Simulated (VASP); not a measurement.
ZrSi15C15 (a cell with a defect), 31 atoms in the cell. The cell holds a defect, 31 atoms: a = 7.586 Å, b = 7.586 Å, c = 7.586 Å, α = 109.47°, β = 109.47°, γ = 109.47°. 

- Program: VASP 6.6.1
- Task: single point
- Functional: PBE
- Potentials or basis: VASP PAW PBE potentials, release 64 (Si, Zr_sv, C)
- Cutoff: 520 eV
- k mesh: 1 × 1 × 1
- Occupations: fermi-dirac, width 0.01 eV
- Spin: no spin polarisation
- Dipole correction: no
- Further INCAR settings: LREAL = Auto; ALGO = Normal; EDIFF = 1e-06; NBANDS = 87

Potentials or basis: VASP PAW PBE potentials, release 64 (Si, Zr_sv, C).

Launch:

```sh
$ cat potpaw_PBE.64/Si/POTCAR potpaw_PBE.64/Zr_sv/POTCAR potpaw_PBE.64/C/POTCAR > POTCAR
$ mpirun -np 1 vasp_gam > vasp.out
```

Hardware: 1 thread of AMD EPYC 7R43 64-Core Processor (Zen 3) (shared host).

Q: How long does it take, and how much memory?

A: Wall time 68 s on 1 thread of AMD EPYC 7R43 64-Core Processor (Zen 3) (shared host), peak memory 0.37 GiB. Counts: scf iterations 15, k points 1.
